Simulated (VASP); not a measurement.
## Be2P: single point with PBE+D3(BJ)

Be2P:

```
Be P
1.0
     3.26307    0.00000    0.00000
     0.00000    3.26307    0.00000
     0.00000    0.00000    5.76231
Be P
4 2
Direct
  0.00000 0.00000 0.00000
  0.50000 0.50000 0.00000
  0.50000 0.00000 0.67500
  0.00000 0.50000 0.32500
  0.50000 0.00000 0.27500
  0.00000 0.50000 0.72500
```

- Program: VASP 6.6.1
- Task: single point
- Functional: PBE
- Dispersion: D3(BJ)
- Potentials or basis: VASP PAW PBE potentials, release 64 (Be, P)
- Cutoff: 600 eV
- k mesh: 6 × 6 × 3
- Occupations: fermi-dirac, width 0.05 eV
- Spin: no spin polarisation
- Dipole correction: no
- Further INCAR settings: ALGO = Normal; EDIFF = 1e-06; NBANDS = 18

The pressure is -2.0 GPa, the largest force is 0.263 eV/Å and the band gap on the k mesh is zero (bands 9 and 10 overlap by 4.67 eV). The dispersion energy per atom is -0.391 eV.

Forces on the atoms (eV/Å):
```
Be   0.000  0.000  0.000
Be   0.000  0.000  0.000
Be   0.000  0.000  0.263
Be   0.000  0.000 -0.263
P    0.000  0.000  0.206
P    0.000  0.000 -0.206
```

Stress tensor (GPa, compression positive):
```
-0.37  0.00  0.00
 0.00 -0.37  0.00
 0.00  0.00 -5.25
```

Levels at points of the mesh, in eV from the Fermi level:
```tsv
k point	band 7	band 8	band 9	band 10	band 11	band 12
(0.00, 0.00, 0.00)	-1.43	-1.43	-0.10	1.72	1.72	1.72
(0.50, 0.00, 0.00)	-1.33	-1.33	2.03	2.03	2.65	2.65
(0.50, 0.50, 0.00)	-5.41	-5.41	-2.64	-2.64	-0.52	-0.52
```

Run time: 21 s on 1 thread of Intel Xeon 8481C, on a shared host, peak memory 0.19 GiB.

Caveat: the k points lie up to 0.36 Å⁻¹ apart, too coarse for converged energies and pressures of a metal; three body term missing.
